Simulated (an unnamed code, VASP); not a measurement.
**One calculation of Nb, two programs**

Contents of INCAR:

```
SYSTEM = Nb
  PREC = Accurate
  ENCUT = 500
  EDIFF = 1E-6
  ISMEAR = 0
  SIGMA = 0.1
  LREAL = .FALSE.
  LASPH = .TRUE.
  NELM = 120
  ALGO = Normal
  ISIF = 2
  LWAVE = .FALSE.
  LCHARG = .FALSE.
  GGA = PS
  NBANDS = 12
  GGA_COMPAT = .FALSE.
```

Contents of KPOINTS:

```
Automatic mesh
0
G
  26 26 26
  0 0 0
```

The input POSCAR:

```
Nb
1.0
    0.0000000000      2.0852061398      2.0852061398
    2.0852061398      0.0000000000      2.0852061398
    2.0852061398      2.0852061398      0.0000000000
Nb
1
Direct
    0.0000000000      0.0000000000      0.0000000000
```

Input for the unnamed code:

```yaml
crystal:
  lattice:
    - [0.0, 2.0852061398, 2.0852061398]
    - [2.0852061398, 0.0, 2.0852061398]
    - [2.0852061398, 2.0852061398, 0.0]
  atoms:
    - { symbol: Nb, position: [0.0, 0.0, 0.0] }
basis:
  ecutwfc: 420
kpoints:
  mp_grid: { grid: [26, 26, 26] }
hamiltonian:
  xc: pbesol
scf:
  occupations: { method: gaussian, width: 0.1 }
output:
  forces: true
  stress: true
  eigenvalues: true
```

Alike in both runs: task single point; functional PBEsol; k mesh 26 × 26 × 26; occupations gaussian, width 0.1 eV; no spin polarisation.

```csv
,VASP,unnamed code
version,VASP 6.6.1,unnamed code
potentials or method,"VASP PAW PBE potentials, release 64 (Nb_sv)","scalar-relativistic, plane waves, PAW"
plane-wave cutoff (eV),500,420
valence electrons in the cell,13,13
```

VASP gave:

- gap on the k mesh at the Fermi level (eV): none
- pressure (GPa): -0.4

Task: Estimate the unnamed code's values.

Result: gap on the k mesh at the Fermi level (eV): none; pressure (GPa): 0.0.

VASP's potentials were made for PBE, not for PBEsol. A gap of «none» marks a metal or a gap that the smearing closes. The functional is the same, so the differences come from potentials, cutoffs and numerics.

Cost of the runs:

|  | unnamed code | VASP |
| --- | --- | --- |
| wall time | 1.8 s | not given |
| run on | 2 threads | 1 core |
| processor | Intel Xeon 6975P-C (Granite Rapids) | Intel Xeon 8259CL |
| launch command | `dft run input.yaml --threads 2 --pin off --max-ram 5120MiB --backend cpu --events-out ev --progress --plain --runs-dir out` | `mpirun -np 1 vasp_std > vasp.out` |

Each run was timed once on a shared host, so it is rough. A run may also have computed things that aren't shown. The unnamed code was a development build. These times show the scale of the cost.
